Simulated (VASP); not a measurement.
Set up this calculation in VASP 6.6.1, as the native input.

```
Task                   : single point
Functional             : PBE
Dispersion             : D3(BJ)
Potentials or basis    : VASP PAW PBE potentials, release 64 (Hf_pv, O, H)
Cutoff                 : 520 eV
k mesh                 : 1 × 1 × 1
Occupations            : gaussian, width 0.03 eV
Spin                   : no spin polarisation
Dipole correction      : no
Further INCAR settings : LREAL = Auto; ALGO = Normal; EDIFF = 1e-06; NBANDS = 236; NELMDL = -8
```

The structure of Hf18H2O37 lies in POSCAR:

```
Hf18H2O37
1.0
   10.7763070000      0.0000000000      0.0000000000
    5.3881540000      9.3325560000      0.0000000000
    0.0000000000      0.0000000000     19.8994090000
Hf O H
18 37 2
Direct
    0.8888890036      0.2222219722      0.1624789962
    0.2222220276      0.2222219722      0.1624789962
    0.5555559796      0.2222219722      0.1624789962
    0.8888890224      0.5555559484      0.1624789962
    0.2222220464      0.5555559484      0.1624789962
    0.5555559984      0.5555559484      0.1624789962
    0.8888890594      0.8888889603      0.1624789962
    0.2222219906      0.8888889603      0.1624789962
    0.5555560354      0.8888889603      0.1624789962
   -0.0048579303      0.0028482015      0.3051041365
    0.3353334691      0.0028489516      0.3051025787
    0.6671651531     -0.0009863321      0.3038539989
   -0.0004513876      0.3342295508      0.3052976598
    0.3325216916      0.3277545830      0.3049683033
    0.6730515678      0.3277767634      0.3049629765
    0.0000623011      0.6668778628      0.3052117276
    0.3218366283      0.6896602603      0.3105138449
    0.6664097170      0.6669030435      0.3052115266
    0.1092711527      0.4441303111      0.3441359490
    0.4806365430      0.3720432002      0.3629247482
    0.7799257800      0.4441300968      0.3441378586
    0.0951503120      0.7907923617      0.3426758051
    0.4473807033      0.7908057557      0.3427001777
    0.7790281360      0.7752524603      0.3450754241
    0.1093222025      0.1146781225      0.3443463070
    0.4442635053      0.1075303486      0.3440628312
    0.7815422868      0.1075203835      0.3440635850
    0.0000000000      0.0000000000      0.1993260202
    0.3333330240      0.0000000000      0.1993260202
    0.6666669760      0.0000000000      0.1993260202
    0.0000000370      0.3333330119      0.1993260202
    0.3333329682      0.3333330119      0.1993260202
    0.6666670130      0.3333330119      0.1993260202
   -0.0000000370      0.6666669881      0.1993260202
    0.3333329870      0.6666669881      0.1993260202
    0.6666670318      0.6666669881      0.1993260202
    0.8876773156      0.2235394034      0.2674214596
    0.2221105425      0.2235371532      0.2674223642
    0.5559382464      0.2214594801      0.2658762378
    0.8882209502      0.5568883808      0.2671383859
    0.2353735766      0.5514937173      0.2740298468
    0.5464735964      0.5514905027      0.2740211531
    0.8846677646      0.8892477045      0.2662296654
    0.2204321878      0.8924878672      0.2690515583
    0.5594030565      0.8892488832      0.2662308715
    0.7777779724      0.7777780278      0.1256320225
    0.1111109964      0.7777780278      0.1256320225
    0.4444440204      0.7777780278      0.1256320225
    0.7777780094      0.1111110397      0.1256320225
    0.1111109406      0.1111110397      0.1256320225
    0.4444439646      0.1111110397      0.1256320225
    0.7777779536      0.4444440516      0.1256320225
    0.1111109776      0.4444440516      0.1256320225
    0.4444440016      0.4444440516      0.1256320225
    0.3579960938      0.6174844276      0.4073675253
    0.3296219364      0.6761200254      0.4473009224
    0.4396350082      0.4542056860      0.3958903503
```

One way to write it, as run:

INCAR

```
SYSTEM = Hf18H2O37
  PREC = Accurate
  ENCUT = 520
  EDIFF = 1E-6
  ISMEAR = 0
  SIGMA = 0.03
  LREAL = Auto
  LASPH = .TRUE.
  NELM = 120
  ALGO = Normal
  ISIF = 2
  LWAVE = .FALSE.
  LCHARG = .FALSE.
  GGA = PE
  IVDW = 12
  NBANDS = 236
  GGA_COMPAT = .FALSE.
  NELMDL = -8
```

KPOINTS

```
Automatic mesh
0
G
  1 1 1
  0 0 0
```

Potentials or basis: VASP PAW PBE potentials, release 64 (Hf_pv, O, H).

Command:

```sh
$ cat potpaw_PBE.64/Hf_pv/POTCAR potpaw_PBE.64/O/POTCAR potpaw_PBE.64/H/POTCAR > POTCAR
$ mpirun -np 1 vasp_gam > vasp.out
```

Results of the run:

```json
{
 "Largest force": "1.379 eV/Å",
 "Band gap on the k mesh": "4.30 eV",
 "Dispersion energy per atom": "-0.145 eV"
}
```

Caveat: the k points lie up to 0.67 Å⁻¹ apart; there is no dipole correction, which matters where the two faces differ; spin-orbit coupling is left out, which moves the levels of the heavy elements.

Run time: 15 min on 1 thread of Intel(R) Xeon(R) 6975P-C (Granite Rapids), with other jobs on the host, peak memory 1.7 GiB.
